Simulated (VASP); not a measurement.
# SrO: relaxation of cell and atoms with PBE+D3(BJ)

The system is SrO.

```
Sr O
1.0
     0.00000    2.58066    2.58066
     2.58066    0.00000    2.58066
     2.58066    2.58066    0.00000
Sr O
1 1
Direct
  0.00000 0.00000 0.00000
  0.50000 0.50000 0.50000
```

* Program: VASP 6.6.1
* Task: relaxation of cell and atoms
* Functional: PBE
* Dispersion: D3(BJ)
* Potentials or basis: VASP PAW PBE potentials, release 64 (Sr_sv, O)
* Cutoff: 600 eV
* k mesh: 8 × 8 × 8
* Occupations: gaussian, width 0.02 eV
* Spin: no spin polarisation
* Dipole correction: no
* Further INCAR settings: ALGO = Normal; EDIFF = 1e-07; IBRION = 2; EDIFFG = -0.002; NSW = 100; ISIF = 3

The relaxed volume is 17.16 Å³/atom and the relaxed cell is a = 3.647 Å, b = 3.647 Å, c = 3.647 Å, α = 60.00°, β = 60.00°, γ = 60.00°. The space group after relaxing (to 0.1 Å) is Fm-3m (No. 225) and the energy gained by relaxing is 0.0 meV/atom. The ionic steps are 3 and the pressure after relaxing is 0.0 GPa. The band gap on the k mesh is 3.27 eV (least direct gap 3.37 eV) and the dispersion energy per atom is -0.243 eV.

Final structure:
```xyz
2
Lattice="0.0000 2.5791 2.5791 2.5791 0.0000 2.5791 2.5791 2.5791 0.0000" Properties=species:S:1:pos:R:3 pbc="T T T"
Sr    0.0000    0.0000    0.0000
O     2.5791    2.5791    2.5791
```

Levels at points of the mesh, in eV from the valence-band top:
| k point | band 6 | band 7 | band 8 | band 9 | band 10 | band 11 |
| --- | --- | --- | --- | --- | --- | --- |
| (0.00, 0.00, 0.00) | 0.00 | 0.00 | 0.00 | 3.92 | 6.19 | 6.19 |
| (0.50, 0.00, 0.00) | -2.15 | -1.12 | -1.12 | 6.51 | 8.38 | 8.79 |
| (0.50, 0.50, 0.00) | -0.45 | -0.09 | -0.09 | 3.27 | 7.73 | 10.11 |

Wall time 59 s on 1 thread of Intel Xeon 8481C, on a shared host, peak memory 0.19 GiB.

A k mesh can miss the band edges.
